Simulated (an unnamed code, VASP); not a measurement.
**Two plane-wave programs on Rb3ClO**

```
CELL_PARAMETERS angstrom
5.85611 1.46403 1.46403
1.46403 5.85611 1.46403
1.46403 1.46403 5.85611
ATOMIC_POSITIONS crystal
Rb 0.00000 0.00000 0.50000
Rb 0.00000 0.50000 0.00000
Rb 0.50000 0.00000 0.00000
Cl 0.50000 0.50000 0.50000
O 0.00000 0.00000 0.00000
```

Alike in both runs: task single point; functional LDA; k mesh 8 × 8 × 8; occupations gaussian, width 0.03 eV; no spin polarisation.

|  | VASP | unnamed code |
| --- | --- | --- |
| version | VASP 6.6.1 | unnamed code |
| potentials or method | VASP PAW LDA potentials, release 64 (Rb_sv, Cl, O) | scalar-relativistic, plane waves, PAW |
| plane-wave cutoff (eV) | 520 | 420 |
| valence electrons in the cell | 40 | 40 |

The unnamed code gave:

| Property | Result |
| --- | --- |
| gap on the k mesh at the Fermi level (eV) | 0.14 |
| least direct gap on the mesh (eV) | 0.14 |
| pressure (GPa) | -0.5 |
| traceless stress, the component that is largest in VASP (GPa) | -4.84 |

**Question.** What did VASP give for the same quantities?

**Answer.** gap on the k mesh at the Fermi level (eV): 0.14; least direct gap on the mesh (eV): 0.14; pressure (GPa): -0.4; traceless stress, the component that is largest in VASP (GPa): -4.88.

LDA's correlation is that of Perdew and Zunger in VASP and of Perdew and Wang (1992) in the unnamed code.

Run times:

- unnamed code: 17 s of wall time on 1 thread (processor not recorded), started by `dft run input.yaml --threads 1 --pin off --max-ram 1228MiB --backend cpu --events-out ev --progress --plain --runs-dir out`.

Each time is that of a single run on a host shared with other jobs, which can slow it. A time includes anything else that the run computed. The unnamed code was a development build. These times show the scale of the cost.
